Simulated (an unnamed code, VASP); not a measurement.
**Two plane-wave programs on TiCo3**

File POSCAR:

```
TiCo3
1.0
    3.6140000000      0.0000000000      0.0000000000
    0.0000000000      3.6140000000      0.0000000000
    0.0000000000      0.0000000000      3.6140000000
Ti Co
1 3
Direct
    0.0000000000      0.0000000000      0.0000000000
    0.0000000000      0.5000000000      0.5000000000
    0.5000000000      0.0000000000      0.5000000000
    0.5000000000      0.5000000000      0.0000000000
```

The input INCAR.step1:

```
PREC     = Accurate       # precision mode
ENCUT    = 520            # plane-wave cutoff, eV
ISMEAR   = 0              # smearing method
SIGMA    = 0.1            # smearing width, eV
LREAL    = F              # projectors in reciprocal space
LASPH    = T              # aspherical terms in the spheres
NELM     = 150            # most SCF steps
ISPIN    = 2              # spin polarisation
MAGMOM   = -0.44 1.23 1.23 1.23 # initial moments
LMAXMIX  = 4              # l up to which the mixer works
NBANDS   = 32             # bands
GGA      = PE             # functional
ALGO     = Normal         # electronic algorithm
EDIFF    = 1E-4           # SCF threshold, eV
LWAVE    = T              # write WAVECAR
LCHARG   = F              # write CHGCAR
```

INCAR.step2

```
PREC     = Accurate       # precision mode
ENCUT    = 520            # plane-wave cutoff, eV
EDIFF    = 1E-6           # SCF threshold, eV
ISMEAR   = 0              # smearing method
SIGMA    = 0.1            # smearing width, eV
LREAL    = F              # projectors in reciprocal space
LASPH    = T              # aspherical terms in the spheres
NELM     = 150            # most SCF steps
ALGO     = Normal         # electronic algorithm
ISIF     = 2              # what is computed and relaxed
LWAVE    = F              # write WAVECAR
LCHARG   = T              # write CHGCAR
ISPIN    = 2              # spin polarisation
MAGMOM   = -0.44 1.23 1.23 1.23 # initial moments
LORBIT   = 11             # projections on sites
LMAXMIX  = 4              # l up to which the mixer works
METAGGA  = R2SCAN         # meta-GGA
LMIXTAU  = T            
LELF     = T              # ELF
LVHAR    = T            
NBANDS   = 32             # bands
ISTART   = 1
```

KPOINTS

```
regular mesh
0
Gamma
  12 12 12
```

Input for the unnamed code:

```yaml
crystal:
  lattice:
    - [3.614, 0.0, 0.0]
    - [0.0, 3.614, 0.0]
    - [0.0, 0.0, 3.614]
  atoms:
    - { symbol: Ti, position: [0.0, 0.0, 0.0], spin: -0.44 }
    - { symbol: Co, position: [0.0, 0.5, 0.5], spin: 1.23 }
    - { symbol: Co, position: [0.5, 0.0, 0.5], spin: 1.23 }
    - { symbol: Co, position: [0.5, 0.5, 0.0], spin: 1.23 }
basis:
  ecutwfc: 500
kpoints:
  mp_grid: { grid: [12, 12, 12] }
hamiltonian:
  xc: r2scan
scf:
  occupations: { method: gaussian, width: 0.1 }
output:
  forces: true
  stress: true
  eigenvalues: true
  populations: true
magnetization:
  spin_polarized: true
```

Alike in both runs: task single point; functional r2SCAN; k mesh 12 × 12 × 12; occupations gaussian, width 0.1 eV; collinear spin.

|  | VASP | unnamed code |
| --- | --- | --- |
| version | VASP 6.6.1 | unnamed code |
| potentials or method | VASP PAW PBE potentials, release 64 (Ti_sv, Co), cutoff 520 eV | scalar-relativistic, plane waves, PAW |
| valence electrons in the cell | 39 | 63 |

```tsv
	VASP	unnamed code	unnamed code less VASP
gap on the k mesh at the Fermi level (eV)	none	none	-
pressure (GPa)	-12.4	-4.3	+8.12
net moment per atom (μB)	0.00	0.71	+0.712
size of the moment on the site where the two differ most (μB)	0.00	1.35	+1.350
```

The net moments are unlike, so the other rows may belong to different states. VASP's potentials were made for PBE, not for r2SCAN. Site moments also hang on the region over which each program counts them. A gap of «none» marks a metal or a gap that the smearing closes. VASP's potentials hold 39 valence electrons a cell and the unnamed code's 63, so a difference there can come from the potentials and not from the codes. The unnamed code's warnings: stability check not made.

Cost of the runs:

- unnamed code: 71 s of wall time on 1 thread of an Intel Xeon Platinum 8488C (Sapphire Rapids), started by `dft run input.yaml --threads 1 --pin off --max-ram 2560MiB --backend cpu --events-out ev --progress --plain --runs-dir out`.

Each time is that of a single run on a shared host, so it is rough. A run may also have computed things that aren't shown. The unnamed code was a development build.
